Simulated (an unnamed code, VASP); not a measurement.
## Ba: VASP beside the unnamed code

```xyz
1
Lattice="0.0000 3.1346 3.1346 3.1346 0.0000 3.1346 3.1346 3.1346 0.0000" Properties=species:S:1:pos:R:3 pbc="T T T"
Ba    0.0000    0.0000    0.0000
```

Alike in both runs: task single point; functional PBE; k mesh 14 × 14 × 14; occupations fermi-dirac, width 0.1 eV; no spin polarisation.

|  | VASP | unnamed code |
| --- | --- | --- |
| version | VASP 6.6.1 | unnamed code |
| potentials or method | VASP PAW PBE potentials, release 64 (Ba_sv) | plane waves (420 eV) with PAW, scalar-relativistic |
| plane-wave cutoff (eV) | 520 | 420 |
| valence electrons in the cell | 10 | 10 |

```tsv
	VASP	unnamed code	unnamed code less VASP
pressure (GPa)	0.4	0.4	-0.06
```

Spin-orbit coupling is off throughout.
